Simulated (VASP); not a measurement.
# HfO2 (Fm-3m) in VASP: settings compared, part 2 of 2

VASP 6.6.1. The steps go on from the part before.

## Step 5: Single point, PBE (strained)

File INCAR:

```
SYSTEM = HfO2
PREC = Accurate
ENCUT = 520
EDIFF = 1E-6
ISMEAR = 0
SIGMA = 0.02
LREAL = .FALSE.
LASPH = .TRUE.
NELM = 80
ALGO = Normal
ISIF = 2
LWAVE = .FALSE.
LCHARG = .TRUE.
GGA = PE
LELF = .TRUE.
LVHAR = .TRUE.
NBANDS = 18
```

File KPOINTS:

```
regular mesh
0
G
  8 8 8
  0 0 0
```

File POSCAR:

```
HfO2
1.0
    0.0000000000      2.5983432750      2.5983432750
    2.5983432750      0.0000000000      2.5983432750
    2.5983432750      2.5983432750      0.0000000000
Hf O
1 2
Direct
    0.0000000000      0.0000000000      0.0000000000
    0.2500000000      0.2500000000      0.2500000000
    0.7500000000      0.7500000000      0.7500000000
```

Potentials or basis: VASP PAW PBE potentials, release 64 (Hf_pv, O).

Run with:

```bash
$ cat potpaw_PBE.64/Hf_pv/POTCAR potpaw_PBE.64/O/POTCAR > POTCAR
$ mpirun -np 1 vasp_std > vasp.out
```

OUTCAR:

```text
SYSTEM = HfO2
   PREC = Accurate
   ENCUT = 520
   EDIFF = 1E-6
   ISMEAR = 0
   LREAL = .FALSE.
   LASPH = .TRUE.
   NELM = 80
   ISIF = 2
   GGA = PE

 ion  position               nearest neighbor table
   1  0.000  0.000  0.000-   2 2.25   3 2.25   3 2.25   3 2.25   3 2.25   2 2.25   2 2.25   2 2.25

   2  0.250  0.250  0.250-   1 2.25   1 2.25   1 2.25   1 2.25
   3  0.750  0.750  0.750-   1 2.25   1 2.25   1 2.25   1 2.25

  LATTYP: Found a face centered cubic cell.
 ALAT       =     5.1966865500

  Lattice vectors:

 A1 = (   0.0000000000,   2.5983432750,   2.5983432750)
 A2 = (   2.5983432750,   0.0000000000,   2.5983432750)
 A3 = (   2.5983432750,   2.5983432750,   0.0000000000)

Analysis of symmetry for initial positions (statically):
=====================================================================
 Subroutine PRICEL returns:
 Original cell was already a primitive cell.

 Routine SETGRP: Setting up the symmetry group for a
 face centered cubic supercell.

 Subroutine GETGRP returns: Found 48 space group operations
 (whereof 48 operations were pure point group operations)
 out of a pool of 48 trial point group operations.

The static configuration has the point symmetry O_h .

Analysis of symmetry for dynamics (positions and initial velocities):
=====================================================================
 Subroutine PRICEL returns:
 Original cell was already a primitive cell.

 Routine SETGRP: Setting up the symmetry group for a
 face centered cubic supercell.

 Subroutine GETGRP returns: Found 48 space group operations
 (whereof 48 operations were pure point group operations)
 out of a pool of 48 trial point group operations.

The dynamic configuration has the point symmetry O_h .

 Subroutine INISYM returns: Found 48 space group operations
[... 108 lines left out ...]
   TEBEG  =    0.0;   TEEND  =   0.0 temperature during run
   PSTRESS=    0.0 pullay stress
   NELECT =      22.0000    total number of electrons
   NUPDOWN=      -1.0000    fix difference up-down
   EMIN   =  10.00;   EMAX   =-10.00  energy-range for DOS
   EFERMI =   0.00;   METHOD = LEGACY
   ISMEAR =     0;   SIGMA  =   0.02  broadening in eV -4-tet -1-fermi 0-gaus
   EFERMI_NEDOS =   21; number of points for ismear=-14 and -15
   IALGO  =     38    algorithm
   IMIX   =      4    mixing-type and parameters
     AMIX     =   0.40;   BMIX     =  1.00
     AMIX_MAG =   1.60;   BMIX_MAG =  1.00
  volume/ion in A,a.u.               =      11.69        78.92
  Fermi-wavevector in a.u.,A,eV,Ry     =   1.401229  2.647939 26.714270  1.963443
  Thomas-Fermi vector in A             =   2.524111
   LORBIT       =      0    0 simple, 1 ext, 2 COOP (PROOUT), +10 PAW based schemes
   GGA     = PE    functional components
   LHFCALC =     F    Hartree Fock is set to
   AEXX    =    0.0000 exact exchange contribution
   IVDW    =     0    specifies the selected vdW correction
   LEPSILON=     F    determine dielectric tensor
   LRPA    =     F    only Hartree local field effects (RPA)
 non-spin polarized calculation
 Gauss-broadening in eV      SIGMA  =   0.02
  energy-cutoff  :      520.00
  volume of cell :       35.08
 maximum number of plane-waves:       960
   NGX = 13   NGY = 13   NGZ = 13

 number of electron      21.9999998 magnetization

 Free energy of the ion-electron system (eV)
  ---------------------------------------------------
  ext. energy  EPLUGINS =         0.00000000
  ---------------------------------------------------
  free energy    TOTEN  =       -30.12340865 eV

  energy without entropy =      -30.12340865  energy(sigma->0) =      -30.12340865

 E-fermi :   3.8194     XC(G=0): -11.4477

 val. band max:        3.6639198884   @ k =   0.5000   0.5000   0.0000
 cond. band min:       7.2626087320   @ k =   0.5000   0.5000   0.0000
 fundamental gap:      3.5986888436
 Fermi energy:         3.8194196982

 k-point     1 :       0.0000    0.0000    0.0000
  band No.  band energies     occupation
      1     -26.3715      2.00000
      2     -26.3715      2.00000
      3     -26.3715      2.00000
      4     -14.6200      2.00000
      5     -11.9463      2.00000
      6      -1.2416      2.00000
[... 481 lines left out ...]
      5     -12.7953      2.00000
      6      -0.8073      2.00000
[... 10 lines left out ...]
     17      14.1925      0.00000
     18      15.6518      0.00000

 [... further k-points ...]
[... 5 lines left out ...]
  --------------------------------------------------------------------------------------
  -------------------------------------------------------------------------------------
  Total       -3.4328897     -3.4328897     -3.4328897     -0.0000000     -0.0000000     -0.0000000
  in kB     -156.7656296   -156.7656296   -156.7656296     -0.0000000     -0.0000000     -0.0000000
  external PRESSURE =    -156.7656296 kB  Pullay stress =       0.0000000 kB

 VOLUME and BASIS-vectors are now :
 -----------------------------------------------------------------------------
  energy-cutoff  :      520.00
  volume of cell :       35.08
      direct lattice vectors                 reciprocal lattice vectors
     0.000000000  2.598343275  2.598343275    -0.192430309  0.192430309  0.192430309
     2.598343275  0.000000000  2.598343275     0.192430309 -0.192430309  0.192430309
     2.598343275  2.598343275  0.000000000     0.192430309  0.192430309 -0.192430309

 POSITION                                       TOTAL-FORCE (eV/Angst)
 -----------------------------------------------------------------------------------
      0.00000      0.00000      0.00000        -0.000000     -0.000000     -0.000000
      1.29917      1.29917      1.29917         0.000000     -0.000000      0.000000
      3.89751      3.89751      3.89751        -0.000000      0.000000     -0.000000
 -----------------------------------------------------------------------------------
    total drift:                                0.000000      0.000000      0.000000

  FREE ENERGIE OF THE ION-ELECTRON SYSTEM (eV)
  ---------------------------------------------------
  free  energy   TOTEN  =       -30.1234086456 eV

  energy  without entropy=      -30.1234086456  energy(sigma->0) =      -30.12340865
```

OSZICAR:

```text
N       E                     dE             d eps       ncg     rms          rms(c)
DAV:   1     0.917697304758E+02    0.91770E+02   -0.12723E+04  1044   0.121E+03
DAV:   2    -0.316246021633E+02   -0.12339E+03   -0.11938E+03  1332   0.286E+02
DAV:   3    -0.360367996623E+02   -0.44122E+01   -0.43929E+01  1238   0.474E+01
DAV:   4    -0.360641372075E+02   -0.27338E-01   -0.27330E-01  1240   0.416E+00
DAV:   5    -0.360643379862E+02   -0.20078E-03   -0.20078E-03  1198   0.334E-01    0.409E+01
DAV:   6    -0.303105219329E+02    0.57538E+01   -0.21631E+01  1058   0.318E+01    0.373E+01
DAV:   7    -0.301770107897E+02    0.13351E+00   -0.73108E-01  1166   0.692E+00    0.274E+01
DAV:   8    -0.301596429853E+02    0.17368E-01   -0.46631E-01  1104   0.596E+00    0.107E+01
DAV:   9    -0.301227828079E+02    0.36860E-01   -0.97695E-02  1088   0.268E+00    0.283E+00
DAV:  10    -0.301233890896E+02   -0.60628E-03   -0.39644E-03  1162   0.476E-01    0.115E-01
DAV:  11    -0.301233879464E+02    0.11432E-05   -0.23710E-04  1192   0.119E-01    0.258E-01
DAV:  12    -0.301234076744E+02   -0.19728E-04   -0.54924E-05  1134   0.494E-02    0.253E-02
DAV:  13    -0.301234086456E+02   -0.97121E-06   -0.17616E-06  1150   0.968E-03
   1 F= -.30123409E+02 E0= -.30123409E+02  d E =-.368976E-30
```

It took 21 s on 1 thread of AMD EPYC 7R43 (Zen 3), shared host; peak memory 0.13 GiB.

What came out:

```yaml
Free_energy: -30.1234 eV
Pressure: -15.7 GPa
Band_gap_on_the_k_mesh: 3.60 eV, direct
```

Levels at points of the mesh, in eV from the valence-band top:
| k point | band 8 | band 9 | band 10 | band 11 | band 12 | band 13 | band 14 | band 15 |
| --- | --- | --- | --- | --- | --- | --- | --- | --- |
| (0.00, 0.00, 0.00) | -4.91 | -0.57 | -0.57 | -0.57 | 3.69 | 3.69 | 5.25 | 9.51 |
| (0.50, 0.00, 0.00) | -2.93 | -2.56 | -1.74 | -1.74 | 4.33 | 4.33 | 6.30 | 8.60 |
| (0.50, 0.50, 0.00) | -3.29 | -1.41 | -1.41 | 0.00 | 3.60 | 5.11 | 5.98 | 7.51 |

Caveat: the cell differs from its parent crystal (strained); spin-orbit coupling is left out, which moves the levels of the heavy elements.

## Step 6: Single point, r2SCAN (functional r2SCAN, strained)

File POSCAR:

```
HfO2
1.0
    0.0000000000      2.4860690250      2.4860690250
    2.4860690250      0.0000000000      2.4860690250
    2.4860690250      2.4860690250      0.0000000000
Hf O
1 2
Direct
    0.0000000000      0.0000000000      0.0000000000
    0.2500000000      0.2500000000      0.2500000000
    0.7500000000      0.7500000000      0.7500000000
```

File INCAR.step1:

```
ALGO = Normal
EDIFF = 1E-4
ENCUT = 520
GGA = PE
ISMEAR = 0
LASPH = T
LCHARG = F
LREAL = F
LWAVE = T
NBANDS = 18
NELM = 60
PREC = Accurate
SIGMA = 0.02
```

File INCAR.step2:

```
ALGO = Normal
EDIFF = 1E-6
ENCUT = 520
ISIF = 2
ISMEAR = 0
ISTART = 1
LASPH = T
LCHARG = F
LMIXTAU = T
LREAL = F
LWAVE = F
METAGGA = R2SCAN
NBANDS = 18
NELM = 60
PREC = Accurate
SIGMA = 0.02
```

File KPOINTS:

```
k-points
0
Gamma
  8 8 8
```

Potentials or basis: VASP PAW PBE potentials, release 64 (Hf_pv, O).

Run with:

```bash
$ cat potpaw_PBE.64/Hf_pv/POTCAR potpaw_PBE.64/O/POTCAR > POTCAR
$ cp INCAR.step1 INCAR
$ mpirun -np 1 vasp_std > vasp.out
$ cp INCAR.step2 INCAR
$ mpirun -np 1 vasp_std > vasp.out
```

Run time: 89 s. Hardware: 1 thread of AMD EPYC 7R43 (Zen 3), shared host; peak memory 0.13 GiB.

Results (log left out):

```
Free energy            : -68.5116 eV
Pressure               : 11.1 GPa
Band gap on the k mesh : 4.47 eV, direct
```

Levels at points of the mesh, in eV from the valence-band top:
```
           k point  band 7  band 8  band 9  band 10  band 11  band 12  band 13  band 14  band 15  band 16
(0.00, 0.00, 0.00)   -5.82   -5.82   -0.67    -0.67    -0.67     4.56     4.56     6.95    11.78    11.78
(0.50, 0.00, 0.00)   -4.68   -3.16   -2.94    -1.96    -1.96     5.33     5.33     8.07     9.83    10.61
(0.50, 0.50, 0.00)   -3.71   -3.71   -1.66    -1.66     0.00     4.47     6.34     7.74     9.22     9.22
```

Caveat: the cell differs from its parent crystal (functional r2SCAN, strained); the PAW data sets were made with another functional, which shifts forces and pressure a little; spin-orbit coupling is left out, which moves the levels of the heavy elements.

## Step 7: The runs side by side

```tsv
level	cell	gap on the mesh (eV)	pressure (GPa)
PBE	a = 3.675 Å, angles 60.0°, 3 atoms	3.60	-15.7
PBE	a = 3.645 Å, angles 60.0°, 3 atoms	3.67	-11.0
PBE	a = 3.680 Å, angles 60.0°, 3 atoms	3.59	-16.5
r2SCAN	a = 3.516 Å, angles 60.0°, 3 atoms	4.47	11.1
```

Alike in all rows: task single point; potentials or basis VASP PAW PBE potentials, release 64 (Hf_pv, O); no spin polarisation; k mesh 8 × 8 × 8; cutoff (eV) 520; smearing gaussian 0.02 eV.

Caveats: spin-orbit coupling is left out, which moves the levels of the heavy elements; the PAW data sets were made with another functional, which shifts forces and pressure a little (some runs).

Total energies depend on the potentials used, so only differences within one code and one set of settings carry meaning.
